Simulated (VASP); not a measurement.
A run of VASP 6.6.1 is set up as follows.

The input INCAR:

```
SYSTEM = C62N
PREC = Accurate
ENCUT = 520
EDIFF = 1E-6
ISMEAR = 0
SIGMA = 0.05
LREAL = Auto
LASPH = .TRUE.
NELM = 80
ALGO = Normal
ISIF = 2
LWAVE = .FALSE.
LCHARG = .TRUE.
GGA = PS
LELF = .TRUE.
LVHAR = .TRUE.
NELECT = 252.0
NBANDS = 164
```

KPOINTS

```
Automatic mesh
0
G
  2 2 2
  0 0 0
```

POSCAR

```
C62N
1.0
    7.1400000000      0.0000000000      0.0000000000
    0.0000000000      7.1400000000      0.0000000000
    0.0000000000      0.0000000000      7.1400000000
C N
62 1
Direct
    0.5001372549     -0.0013791317      0.0011987395
    0.6253428571      0.1226602241      0.1266294118
    0.7479735294      0.2473617647     -0.0002560224
    0.8749215686      0.3758421569      0.1262789916
    0.7509949580     -0.0021382353      0.2524732493
    0.8753659664      0.1242085434      0.3756759104
    0.0005315126     -0.0018977591      0.0011886555
    0.1245918768      0.1240792717      0.1256536415
    0.2495497199      0.2488819328     -0.0004204482
    0.3756120448      0.3733012605      0.1244477591
    0.4984424370      0.4978724090     -0.0016207283
    0.6261854342      0.6233429972      0.1270729692
    0.7513953782      0.7469540616      0.0018310924
    0.8756183473      0.8687693277      0.1305710084
    0.2504380952      0.0002756303      0.2496787115
    0.3725400560      0.1263901961      0.3759568627
    0.4989644258      0.2478584034      0.2496921569
    0.6266745098      0.3758364146      0.3765708683
    0.7374294118      0.4889810924      0.2384526611
    0.4968739496      0.0023873950      0.5020914566
    0.6236698880      0.1244418768      0.6264341737
    0.7504953782      0.2495942577      0.5001798319
    0.8717390756      0.3730483193      0.6258250700
    0.7479609244     -0.0002652661      0.7524633053
    0.8740582633      0.1227396359      0.8768096639
    0.0000805322      0.4989561625     -0.0004261905
    0.1252001401      0.6226823529      0.1258889356
    0.2509528011      0.7504553221     -0.0010071429
    0.3753719888      0.8739900560      0.1259154062
   -0.0014796919      0.2507166667      0.2501537815
    0.1222460784      0.3805429972      0.3722581232
    0.2518543417      0.4998978992      0.2483324930
    0.3760871148      0.6244726891      0.3749296919
    0.5003528011      0.7488005602      0.2512028011
    0.6246189076      0.8740780112      0.3765410364
   -0.0003397759     -0.0006500000      0.5001766106
    0.1235070028      0.1255364146      0.6246775910
    0.2462554622      0.2532582633      0.4996352941
    0.3732680672      0.3754859944      0.6242953782
    0.4998200280      0.4996303922      0.5000053221
    0.6261483193      0.6236306723      0.6236366947
    0.7347526611      0.7632935574      0.5115268908
    0.8746302521      0.8727565826      0.6232784314
    0.2491014006      0.0003427171      0.7503581232
    0.3745743697      0.1240082633      0.8756072829
    0.4982033613      0.2497396359      0.7500512605
    0.6240815126      0.3735463585      0.8750880952
    0.7507623249      0.4997414566      0.7492306723
    0.8755570028      0.6234784314      0.8750137255
    0.0106746499      0.7550154062      0.2435238095
    0.1245826331      0.8722354342      0.3771120448
    0.1239266106      0.6259022409      0.6203212885
    0.2516043417      0.7500969188      0.5001498599
    0.3750110644      0.8753410364      0.6265110644
   -0.0007896359      0.2498004202      0.7496763305
    0.1241096639      0.3743481793      0.8743287115
    0.2475670868      0.4995746499      0.7476953782
    0.3739247899      0.6240490196      0.8744235294
    0.4989106443      0.7503577031      0.7522424370
    0.6255218487      0.8730079832      0.8773156863
   -0.0013956583      0.7482147059      0.7481691877
    0.1245700280      0.8739267507      0.8749668067
   -0.0004497199      0.5137428571      0.4812434174
```

Potentials or basis: VASP PAW PBE potentials, release 64 (C, N).

Run with:

```sh
$ cat potpaw_PBE.64/C/POTCAR potpaw_PBE.64/N/POTCAR > POTCAR
$ mpirun -np 1 vasp_std > vasp.out
```

Q: Estimate the largest force.

A: 4.724 eV/Å.

Forces in eV/Å, atoms in the order of the input:
```
C   -0.028  0.032 -0.041
C   -0.028  0.065 -0.053
C    0.005  0.083 -0.016
C    0.015  0.164  0.079
C   -0.044  0.120 -0.084
C   -0.046  0.036 -0.021
C   -0.043  0.216 -0.206
C   -0.044  0.088  0.000
C   -0.021  0.031  0.003
C   -0.115  0.069  0.037
C   -0.084  0.044 -0.070
C   -0.144  0.089 -0.154
C   -0.062  0.087 -0.127
C   -0.039  0.295 -0.278
C   -0.033  0.021 -0.059
C    0.065 -0.083  0.020
C   -0.031  0.047 -0.060
C   -0.001  0.129 -0.026
C   -0.211  0.244 -0.227
C    0.007 -0.004 -0.049
C    0.098  0.116 -0.104
C    0.009  0.062 -0.076
C    0.973  0.899 -0.929
C   -0.004  0.016 -0.092
C    0.088  0.176 -0.173
C   -0.050  0.033  0.003
C   -0.362 -0.008  0.185
C   -0.065  0.026  0.008
C   -0.068  0.017 -0.036
C   -0.008  0.086  0.170
C    0.229 -0.381  0.678
C   -0.209  0.069  0.248
C   -0.056  0.029 -0.012
C   -0.078  0.030 -0.052
C   -0.054  0.067 -0.105
C   -0.038  0.038 -0.003
C    0.052 -0.058  0.007
C    0.254 -0.282 -0.030
C    0.079 -0.056  0.036
C   -0.033  0.022 -0.008
C    0.000 -0.001 -0.086
C    0.041  0.017 -0.296
C    0.010 -0.014 -0.088
C   -0.001 -0.021 -0.017
C    0.010  0.006 -0.008
C    0.033 -0.006 -0.006
C    0.089  0.084 -0.117
C    0.008  0.050 -0.069
C   -0.045  0.046 -0.038
C   -0.376  0.891 -0.767
C   -0.304 -0.080 -0.028
C   -0.205 -0.670 -0.141
C   -0.157 -0.138 -0.105
C   -0.098 -0.061 -0.084
C    0.017  0.012 -0.030
C    0.020  0.011  0.016
C    0.129  0.003  0.124
C   -0.049 -0.045 -0.024
C   -0.029  0.038 -0.074
C   -0.036  0.049 -0.076
C   -0.016 -0.085 -0.068
C   -0.042 -0.030 -0.088
N    1.126 -2.727  3.690
```

Caveat: the k points lie up to 0.44 Å⁻¹ apart; the cell carries a net charge on a neutralising background, which shifts energy and pressure; the PAW data sets were made with another functional, which shifts forces and pressure a little.

The PBEsol single point behind this (63 atoms in its input) took 11 min (wall time) on one MPI rank of Intel Xeon 8481C. The host was shared with other jobs, which can slow a run.
